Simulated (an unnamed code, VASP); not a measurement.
# Li2O: VASP beside the unnamed code

Contents of INCAR:

```
PREC = Accurate
ENCUT = 750
EDIFF = 1E-6
ISMEAR = 0
SIGMA = 0.05
LREAL = False
LASPH = True
NELM = 120
ALGO = Normal
ISIF = 2
LWAVE = False
LCHARG = False
GGA = PE
NBANDS = 13
GGA_COMPAT = False
```

KPOINTS

```
regular mesh
0
Gamma
  10 10 10
```

The input POSCAR:

```
Li2O
1.0
    0.0000000000      2.0576341702      2.9094947166
    2.0576341702      0.0000000000      2.9094947166
    2.0576341702      2.0576341702      0.0000000000
Li O
2 1
Direct
    0.2500000000      0.2500000000      0.2500000000
    0.7500000000      0.7500000000      0.7500000000
    0.0000000000      0.0000000000      0.0000000000
```

Input for the unnamed code:

```yaml
crystal:
  lattice:
    - [0.0, 2.0576341702, 2.9094947166]
    - [2.0576341702, 0.0, 2.9094947166]
    - [2.0576341702, 2.0576341702, 0.0]
  atoms:
    - { symbol: Li, position: [0.25, 0.25, 0.25] }
    - { symbol: Li, position: [0.75, 0.75, 0.75] }
    - { symbol: O, position: [0.0, 0.0, 0.0] }
basis:
  ecutwfc: 420
kpoints:
  mp_grid: { grid: [10, 10, 10] }
hamiltonian:
  xc: pbe
scf:
  occupations: { method: gaussian, width: 0.05 }
output:
  forces: true
  stress: true
  eigenvalues: true
```

Alike in both runs: task single point; functional PBE; k mesh 10 × 10 × 10; occupations gaussian, width 0.05 eV; no spin polarisation.

|  | VASP | unnamed code |
| --- | --- | --- |
| version | VASP 6.6.1 | unnamed code |
| potentials or method | VASP PAW PBE potentials, release 64 (Li_sv, O) | scalar-relativistic, plane waves, PAW |
| plane-wave cutoff (eV) | 750 | 420 |
| valence electrons in the cell | 12 | 12 |

|  | VASP | unnamed code | unnamed code less VASP |
| --- | --- | --- | --- |
| gap on the k mesh at the Fermi level (eV) | 3.50 | 3.51 | +0.012 |
| least direct gap on the mesh (eV) | 4.36 | 4.35 | -0.007 |
| pressure (GPa) | 0.5 | 0.9 | +0.37 |
| traceless stress, the component that is largest in VASP (GPa) | -56.30 | -56.27 | +0.025 |

Cost of the runs:

|  | VASP | unnamed code |
| --- | --- | --- |
| wall time | not given | 2.4 s |
| run on | 1 core | 1 thread |
| processor | Intel Xeon 8259CL | Arm Neoverse N1 |
| launch command | `mpirun -np 1 vasp_std > vasp.out` | `dft run input.yaml --threads 1 --pin off --max-ram 2560MiB --backend cpu --events-out ev --progress --plain --runs-dir out` |

Each time is that of a single run on a shared host, so it is rough. A time includes anything else that the run computed. The unnamed code was a development build.
